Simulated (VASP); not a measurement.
Set up this calculation in VASP 6.6.1, as the native input.

```
Task                   : single point
Functional             : r2SCAN
Potentials or basis    : VASP PAW PBE potentials, release 64 (Al, V_sv, C)
Cutoff                 : 520 eV
k mesh                 : 15 × 15 × 4
Occupations            : gaussian, width 0.05 eV
Spin                   : no spin polarisation
Dipole correction      : no
Further INCAR settings : ALGO = Normal; EDIFF = 1e-06; NBANDS = 43
```

AlV2C:

```
Al V C
1.0
     2.88760    0.00000    0.00000
    -1.44380    2.50073    0.00000
     0.00000    0.00000   13.10482
Al V C
2 4 2
Direct
  0.33333 0.66667 0.25000
  0.66667 0.33333 0.75000
  0.33333 0.66667 0.58638
  0.66667 0.33333 0.41362
  0.66667 0.33333 0.08638
  0.33333 0.66667 0.91362
  0.00000 0.00000 0.00000
  0.00000 0.00000 0.50000
```

One way to write it, as run:

POSCAR

```
AlV2C
1.0
    2.8875990726      0.0000000000      0.0000000000
   -1.4437995363      2.5007341528      0.0000000000
    0.0000000000      0.0000000000     13.1048231100
Al V C
2 4 2
Direct
    0.3333333300      0.6666666700      0.2500000000
    0.6666666700      0.3333333300      0.7500000000
    0.3333333300      0.6666666700      0.5863842200
    0.6666666700      0.3333333300      0.4136157800
    0.6666666700      0.3333333300      0.0863842200
    0.3333333300      0.6666666700      0.9136157800
    0.0000000000      0.0000000000      0.0000000000
    0.0000000000      0.0000000000      0.5000000000
```

INCAR.step1

```
SYSTEM = AlV2C
  PREC = Accurate
  ENCUT = 520
  ISMEAR = 0
  SIGMA = 0.05
  LREAL = .False.
  LASPH = .True.
  NELM = 60
  NBANDS = 43
  GGA = PE
  ALGO = Normal
  EDIFF = 1E-4
  LWAVE = .True.
  LCHARG = .False.
```

INCAR.step2

```
SYSTEM = AlV2C
  PREC = Accurate
  ENCUT = 520
  EDIFF = 1E-6
  ISMEAR = 0
  SIGMA = 0.05
  LREAL = .False.
  LASPH = .True.
  NELM = 60
  ALGO = Normal
  ISIF = 2
  LWAVE = .False.
  LCHARG = .False.
  METAGGA = R2SCAN
  LMIXTAU = .True.
  NBANDS = 43
  ISTART = 1
```

KPOINTS

```
regular mesh
0
Gamma
  15 15 4
  0 0 0
```

Potentials or basis: VASP PAW PBE potentials, release 64 (Al, V_sv, C).

Command:

```console
$ cat potpaw_PBE.64/Al/POTCAR potpaw_PBE.64/V_sv/POTCAR potpaw_PBE.64/C/POTCAR > POTCAR
$ cp INCAR.step1 INCAR
$ mpirun -np 1 vasp_std > vasp.out
$ cp INCAR.step2 INCAR
$ mpirun -np 1 vasp_std > vasp.out
```

It gave:

```yaml
Pressure: -0.3 GPa
Largest_force: 0.133 eV/Å
Band_gap_on_the_k_mesh: zero (bands 33 and 34 overlap by 1.77 eV)
```

Caveat: the PAW data sets were made with another functional, which shifts forces and pressure a little.

Wall time 20 min on 1 thread of Intel(R) Xeon(R) Platinum 8488C (Sapphire Rapids) (shared host), peak memory 0.42 GiB.
